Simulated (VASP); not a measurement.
# ScMnC4N4: single point with PBE

The system is ScMnC4N4.

```xyz
10
Lattice="6.2363 0.0000 0.0000 0.0000 6.2363 0.0000 0.0000 0.0000 6.2363" Properties=species:S:1:pos:R:3 pbc="T T T"
Sc    0.0000    0.0000    0.0000
Mn    3.1181    3.1181    3.1181
C     1.2924    1.2924    1.2924
C     1.2924    4.9439    4.9439
C     4.9439    1.2924    4.9439
C     4.9439    4.9439    1.2924
N     1.9700    1.9700    1.9700
N     1.9700    4.2663    4.2663
N     4.2663    1.9700    4.2663
N     4.2663    4.2663    1.9700
```

```yaml
Program: VASP 6.6.1
Task: single point
Functional: PBE
Potentials_or_basis: VASP PAW PBE potentials, release 64 (Sc_sv, Mn_pv, C, N)
Cutoff: 520 eV
k_mesh: 4 × 4 × 4
Occupations: gaussian, width 0.1 eV
Spin: collinear spin, ferromagnetic start
Starting_moments: "[0.0, 4.0, 0.0, 0.0, 0.0, 0.0, 0.0, 0.0, 0.0, 0.0] μB"
```

```
Pressure                                              : 0.8 GPa
Largest force                                         : 0.320 eV/Å
Band gap on the k mesh                                : zero (filled and empty bands overlap)
Net moment                                            : 4.00 μB per cell
Site moments                                          : Sc -0.33; Mn +3.94; C +0.06; N -0.04 μB
Valence electrons inside the program's atomic spheres : Sc 9.41; Mn 11.52; C 2.59; N 3.89
```

Forces on the atoms (eV/Å):
```
Sc   0.000  0.000  0.000
Mn   0.000  0.000  0.000
C   -0.185 -0.185 -0.185
C   -0.185  0.185  0.185
C    0.185 -0.185  0.185
C    0.185  0.185 -0.185
N    0.184  0.184  0.184
N    0.184 -0.184 -0.184
N   -0.184  0.184 -0.184
N   -0.184 -0.184  0.184
```

Levels at points of the mesh, in eV from the Fermi level:
Spin up:
```csv
k point,band 30,band 31,band 32,band 33,band 34,band 35
"(0.00, 0.00, 0.00)",-1.71,-1.71,-1.71,0.78,0.78,1.03
"(0.50, 0.00, 0.00)",-1.74,-1.68,-1.68,0.70,0.74,1.13
"(0.50, 0.50, 0.00)",-1.76,-1.65,-1.65,0.72,0.76,1.22
"(0.50, 0.50, 0.50)",-1.68,-1.68,-1.68,0.82,0.82,1.19
```
Spin down:
```
           k point  band 24  band 25  band 26  band 27  band 28  band 29  band 30  band 31  band 32  band 33
(0.00, 0.00, 0.00)    -4.98    -4.85    -4.85    -4.85    -0.25    -0.25     0.45     0.45     0.45     1.39
(0.50, 0.00, 0.00)    -5.00    -5.00    -4.87    -4.87     0.05     0.10     0.34     0.66     0.74     0.74
(0.50, 0.50, 0.00)    -5.01    -4.89    -4.89    -4.86    -0.01     0.23     0.39     0.64     0.95     0.95
(0.50, 0.50, 0.50)    -5.05    -4.76    -4.76    -4.76    -0.19    -0.19     0.73     0.73     0.73     1.39
```

Wall time 5.6 min on 1 thread of Intel Xeon 8481C, on a shared host, peak memory 0.5 GiB.

Caveat: a cell with one magnetic atom can't hold antiferromagnetic order, which such compounds often take. With open d or f shells a metallic result of PBE can be an artefact of self-interaction; +U or a hybrid may open a gap.
